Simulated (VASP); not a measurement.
Set up this calculation in VASP 6.6.1, as the native input.

```yaml
Task: relaxation of cell and atoms
Functional: PBE
Potentials_or_basis: VASP PAW PBE potentials, release 64 (B, N)
Cutoff: 600 eV
k_mesh: 12 × 12 × 4
Occupations: gaussian, width 0.02 eV
Spin: no spin polarisation
Dipole_correction: no
Further_INCAR_settings: ALGO = Normal; EDIFF = 1e-07; IBRION = 2; EDIFFG = -0.002; NSW = 100; ISIF = 3
```

The structure of BN lies in POSCAR:

```
BN
1.0
    2.5121619850      0.0000000000      0.0000000000
   -1.2560809925      2.1755960975      0.0000000000
    0.0000000000      0.0000000000      8.4751759380
B N
2 2
Direct
    0.3333333333      0.6666666667      0.2500000000
    0.6666666667      0.3333333333      0.7500000000
    0.3333333333      0.6666666667      0.7500000000
    0.6666666667      0.3333333333      0.2500000000
```

The input as run:

INCAR

```
SYSTEM = BN
PREC = Accurate
ENCUT = 600
EDIFF = 1E-7
ISMEAR = 0
SIGMA = 0.02
LREAL = .False.
LASPH = .True.
NELM = 120
ALGO = Normal
ISIF = 3
LWAVE = .False.
LCHARG = .False.
GGA = PE
IBRION = 2
NSW = 100
EDIFFG = -0.002
GGA_COMPAT = .False.
NELMIN = 4
```

KPOINTS

```
regular mesh
0
Gamma
  12 12 4
  0 0 0
```

Potentials or basis: VASP PAW PBE potentials, release 64 (B, N).

The run is started by

```bash
$ cat potpaw_PBE.64/B/POTCAR potpaw_PBE.64/N/POTCAR > POTCAR
$ mpirun -np 1 vasp_std > vasp.out
```

Results of the run:

```yaml
Relaxed_volume: 10.72 Å³/atom
Relaxed_cell: a = 2.512 Å, b = 2.512 Å, c = 7.844 Å, α = 90.00°, β = 90.00°, γ = 120.00°
Space_group_after_relaxing_to_0.1_Å: P6_3/mmc (No. 194)
Energy_gained_by_relaxing: 0.7 meV/atom
Ionic_steps: 17
Pressure_after_relaxing: 0.0 GPa
Band_gap_on_the_k_mesh: 4.50 eV (least direct gap 4.65 eV)
```

Caveat: this functional lacks dispersion, which binds layers or chains, so the pressure and a relaxed spacing across them are unreliable.

It took 5.5 min on 1 thread of Intel Xeon 8481C, with other jobs on the host, peak memory 0.19 GiB.
